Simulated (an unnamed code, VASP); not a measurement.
## Two plane-wave programs on SnTeSe

```xyz
3
Lattice="3.6790 0.0000 0.0000 -1.8395 3.1861 0.0000 0.0000 0.0000 32.0000" Properties=species:S:1:pos:R:3 pbc="T T T"
Sn    0.0000    0.0000   16.2457
Se    0.0000    2.1241   17.9290
Te    0.0000    2.1241   13.8253
```

Alike in both runs: functional PBE; dispersion D3(BJ); k mesh 6 × 6 × 1; occupations gaussian, width 0.1 eV; no spin polarisation.

The unnamed code relaxed the structure, and its values are those at the end. VASP's run is a single point on that final structure, the one shown.

```csv
,VASP,unnamed code
version,VASP 6.6.1,unnamed code
potentials or method,"VASP PAW PBE potentials, release 64 (Sn_d, Se, Te), cutoff 400 eV","scalar-relativistic, plane waves, PAW"
valence electrons in the cell,26,46
```

|  | VASP | unnamed code | unnamed code less VASP |
| --- | --- | --- | --- |
| gap on the k mesh at the Fermi level (eV) | none | none | - |
| rms of the force components (eV/Å) | 0.009 | 0.001 | -0.0081 |

A gap of «none» marks a metal or a gap that the smearing closes. VASP's potentials hold 26 valence electrons a cell and the unnamed code's 46, so a difference there can come from the potentials and not from the codes.

Neither program's run includes spin-orbit coupling.

Run times:

|  | unnamed code | VASP |
| --- | --- | --- |
| wall time | 129 s | not given |
| run on | 1 thread | 1 core |
| processor | Arm Neoverse V1 | AMD EPYC 7R13 (Zen 3) |
| launch command | `dft run input.yaml --threads 1 --pin off --max-ram 3072MiB --backend cpu --events-out ev --progress --plain --runs-dir out` | `mpirun -np 1 vasp_std > vasp.out` |

Each run was timed once on a host shared with other jobs, which can slow it. The unnamed code's time covers its whole relaxation, of 14 steps. The unnamed code was a development build. These times show the scale of the cost.
